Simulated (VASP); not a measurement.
The system is Ti2B3.

```
CELL_PARAMETERS angstrom
3.78087 0.00000 0.00000
0.00000 3.78087 0.00000
0.00000 0.00000 3.78087
ATOMIC_POSITIONS crystal
Ti 0.50000 0.50000 0.50000
Ti 0.00000 0.00000 0.00000
B 0.00000 0.50000 0.50000
B 0.50000 0.00000 0.50000
B 0.50000 0.50000 0.00000
```

The cell was generated, and may not be a known phase.

- Program: VASP 6.6.1
- Task: relaxation of cell and atoms
- Functional: PBE
- Potentials or basis: VASP PAW PBE potentials, release 64 (Ti_sv, B)
- Cutoff: 500 eV
- k mesh: 4 × 4 × 4
- Occupations: gaussian, width 0.1 eV
- Spin: no spin polarisation

At the start: pressure 17.4 GPa; volume 10.81 Å³/atom.

Problem. Where does the relaxation end?

Solution. Over 3 steps the energy falls by 72.1 meV/atom and the volume is 12.26 Å³/atom (+13.5 %); space group Pm-3m (No. 221, to 0.1 Å) before and after.

The path:
```csv
step,energy change (eV),largest force (eV/Å),pressure (GPa),volume (Å³)
1,0.0000,0.0000,17.37,54.05
2,-0.3307,0.0000,-3.92,63.74
3,-0.3607,0.0000,0.08,61.32
```

Final structure:
```yaml
crystal:
  lattice:
    - [3.94337, 0.00000, 0.00000]
    - [0.00000, 3.94337, 0.00000]
    - [0.00000, 0.00000, 3.94337]
  atoms:
    - { symbol: Ti, position: [0.50000, 0.50000, 0.50000] }
    - { symbol: Ti, position: [0.00000, 0.00000, 0.00000] }
    - { symbol: B, position: [0.00000, 0.50000, 0.50000] }
    - { symbol: B, position: [0.50000, 0.00000, 0.50000] }
    - { symbol: B, position: [0.50000, 0.50000, 0.00000] }
```

Caveat: the k points lie up to 0.40 Å⁻¹ apart in the final cell, too coarse for converged energies and pressures of a metal; an odd number of electrons without spin polarisation forces a metal; a magnetic or distorted state may lie lower.

Cost: the PBE cell relaxation behind this (5 atoms in its input) took 91 s of wall time on one MPI rank of Intel Xeon (Emerald Rapids). Command: `mpirun -np 1 vasp_std > vasp.out`. The host was shared with other jobs.
